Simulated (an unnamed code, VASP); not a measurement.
# Ti12N12O in VASP and in the unnamed code

INCAR

```
SYSTEM = Ti12N12O
ALGO     = Normal         ! electronic algorithm
DIPOL    = 0.5 0.5 0.292
EDIFF    = 1E-6           ! SCF threshold, eV
ENCUT    = 520            ! plane-wave cutoff, eV
GGA      = PE             ! functional
IDIPOL   = 3            
ISIF     = 2              ! what is computed and relaxed
ISMEAR   = 0              ! smearing method
IVDW     = 12             ! dispersion correction
LASPH    = .True.         ! aspherical terms in the spheres
LCHARG   = .True.         ! write CHGCAR
LDIPOL   = .True.       
LELF     = .True.         ! ELF
LREAL    = Auto         
LVACPOTAV= .True.       
LVHAR    = .True.       
LWAVE    = .False.        ! write WAVECAR
NBANDS   = 123            ! bands
NELM     = 60             ! most SCF steps
PREC     = Accurate       ! precision mode
SIGMA    = 0.1            ! smearing width, eV
```

Contents of KPOINTS:

```
k-points
0
Gamma
  5 5 1
  0 0 0
```

File POSCAR:

```
Ti12N12O
1.0
    5.9473589866      0.0000000000      0.0000000000
    0.0000000000      5.9473589866      0.0000000000
    0.0000000000      0.0000000000     21.5533569335
Ti N O
12 12 1
Direct
    0.2500000000      0.2500000000      0.1855859397
    0.2500000000      0.7500000000      0.1855859397
    0.7500000000      0.2500000000      0.1855859397
    0.7500000000      0.7500000000      0.1855859397
    0.0000000000      0.0000000000      0.2814770362
    0.0000000000      0.5000000000      0.2814770362
    0.5000000000      0.0000000000      0.2814770362
    0.5000000000      0.5000000000      0.2814770362
    0.2500000000      0.2500000000      0.3733135280
    0.2500000000      0.7500000000      0.3733135280
    0.7500000000      0.2500000000      0.3733135280
    0.7500000000      0.7500000000      0.3733135280
    0.0000000000      0.0000000000      0.1855859397
    0.0000000000      0.5000000000      0.1855859397
    0.5000000000      0.0000000000      0.1855859397
    0.5000000000      0.5000000000      0.1855859397
    0.2500000000      0.2500000000      0.2799709833
    0.2500000000      0.7500000000      0.2799709833
    0.7500000000      0.2500000000      0.2799709833
    0.7500000000      0.7500000000      0.2799709833
    0.0000000000      0.0000000000      0.3829267505
    0.0000000000      0.5000000000      0.3829267505
    0.5000000000      0.0000000000      0.3829267505
    0.5000000000      0.5000000000      0.3829267505
    0.2500000000      0.2500000000      0.5360351508
```

Input for the unnamed code:

```yaml
crystal:
  lattice:
    - [5.9473589866, 0.0, 0.0]
    - [0.0, 5.9473589866, 0.0]
    - [0.0, 0.0, 21.5533569335]
  atoms:
    - { symbol: Ti, position: [0.25, 0.25, 0.1855859397] }
    - { symbol: Ti, position: [0.25, 0.75, 0.1855859397] }
    - { symbol: Ti, position: [0.75, 0.25, 0.1855859397] }
    - { symbol: Ti, position: [0.75, 0.75, 0.1855859397] }
    - { symbol: "N", position: [0.0, 0.0, 0.1855859397] }
    - { symbol: "N", position: [0.0, 0.5, 0.1855859397] }
    - { symbol: "N", position: [0.5, 0.0, 0.1855859397] }
    - { symbol: "N", position: [0.5, 0.5, 0.1855859397] }
    - { symbol: Ti, position: [0.0, 0.0, 0.2814770362] }
    - { symbol: Ti, position: [0.0, 0.5, 0.2814770362] }
    - { symbol: Ti, position: [0.5, 0.0, 0.2814770362] }
    - { symbol: Ti, position: [0.5, 0.5, 0.2814770362] }
    - { symbol: "N", position: [0.25, 0.25, 0.2799709833] }
    - { symbol: "N", position: [0.25, 0.75, 0.2799709833] }
    - { symbol: "N", position: [0.75, 0.25, 0.2799709833] }
    - { symbol: "N", position: [0.75, 0.75, 0.2799709833] }
    - { symbol: Ti, position: [0.25, 0.25, 0.373313528] }
    - { symbol: Ti, position: [0.25, 0.75, 0.373313528] }
    - { symbol: Ti, position: [0.75, 0.25, 0.373313528] }
    - { symbol: Ti, position: [0.75, 0.75, 0.373313528] }
    - { symbol: "N", position: [0.0, 0.0, 0.3829267505] }
    - { symbol: "N", position: [0.0, 0.5, 0.3829267505] }
    - { symbol: "N", position: [0.5, 0.0, 0.3829267505] }
    - { symbol: "N", position: [0.5, 0.5, 0.3829267505] }
    - { symbol: O, position: [0.25, 0.25, 0.5360351508] }
basis:
  ecutwfc: 420
kpoints:
  mp_grid: { grid: [5, 5, 1] }
hamiltonian:
  xc: pbe
  pseudopotentials: { kind: paw, paw: { folder: soft_1 } }
  dispersion: d3bj
scf:
  occupations: { method: gaussian, width: 0.1 }
output:
  forces: true
  eigenvalues: true
efield:
  axis: 3
  dipole_correction: true
  ramp_width: 0.04
```

Alike in both runs: task single point; functional PBE; dispersion D3(BJ); k mesh 5 × 5 × 1; occupations gaussian, width 0.1 eV; no spin polarisation.

|  | VASP | unnamed code |
| --- | --- | --- |
| version | VASP 6.6.1 | unnamed code |
| potentials or method | VASP PAW PBE potentials, release 64 (Ti_sv, N, O) | scalar-relativistic, plane waves, PAW |
| plane-wave cutoff (eV) | 520 | 420 |
| valence electrons in the cell | 210 | 210 |

|  | VASP | unnamed code | unnamed code less VASP |
| --- | --- | --- | --- |
| gap on the k mesh at the Fermi level (eV) | none | none | - |
| rms of the force components (eV/Å) | 0.663 | 0.663 | -0.0004 |
| work function, face that differs most (eV) | 2.40 | 2.40 | -0.003 |

A gap of «none» marks a metal or a gap that the smearing closes. The unnamed code's warnings: vacuum below fermi, vacuum density over bound.

How long it took:

|  | VASP | unnamed code |
| --- | --- | --- |
| wall time | not given | 82 s |
| run on | 1 core | 4 threads |
| processor | Intel Xeon Platinum 8259CL (Skylake/Cascade Lake) | Arm Neoverse N1 |
| launch command | `mpirun -np 1 vasp_std > vasp.out` | `dft run input.yaml --threads 4 --pin off --max-ram 12288MiB --backend cpu --events-out ev --progress --plain --runs-dir out` |

Each run was timed once on a host shared with other jobs, which can slow it. A run may also have computed things that aren't shown. The unnamed code was a development build. These times show the scale of the cost.
